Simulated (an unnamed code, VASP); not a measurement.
# AlFe: VASP beside the unnamed code

```
Al Fe
1.0
     2.93382    0.00000    0.00000
     0.00000    2.93382    0.00000
     0.00000    0.00000    2.93382
Al Fe
1 1
Direct
  0.00000 0.00000 0.00000
  0.50000 0.50000 0.50000
```

Alike in both runs: task relaxation of cell and atoms; functional RPBE; k mesh 9 × 9 × 9; no spin polarisation.

```csv
,VASP,unnamed code
version,VASP 6.6.1,unnamed code
potentials or method,"VASP PAW PBE potentials, release 64 (Al, Fe), cutoff 600 eV",PAW plane waves
occupations,"fermi-dirac, width 0.1 eV",fermi-dirac
valence electrons in the cell,11,19
```

The unnamed code gave:

```
gap on the k mesh at the Fermi level, each at its own relaxed structure (eV) : none
relaxed volume (Å³/atom)                                                     : 12.09
relaxed cell length with the largest relative difference (Å)                 : 2.892
```

Task: Estimate VASP's values.

Result: gap on the k mesh at the Fermi level, each at its own relaxed structure (eV): none; relaxed volume (Å³/atom): 12.08; relaxed cell length with the largest relative difference (Å): 2.891.

VASP's potentials were made for PBE, not for RPBE. A gap of «none» marks a metal or a gap that the smearing closes. VASP's potentials hold 11 valence electrons a cell and the unnamed code's 19, so a difference there can come from the potentials and not from the codes.

Time and hardware:

- unnamed code: 4.3 s of wall time on 1 thread of an Arm Neoverse V2, started by `dft run input.yaml --threads 1 --pin off --max-ram 2560MiB --backend cpu --events-out ev --progress --plain --runs-dir out`.

Each run was timed once on a host shared with other jobs, which can slow it. The unnamed code's time covers its whole relaxation, of 5 steps. The unnamed code was a development build. These times show the scale of the cost.
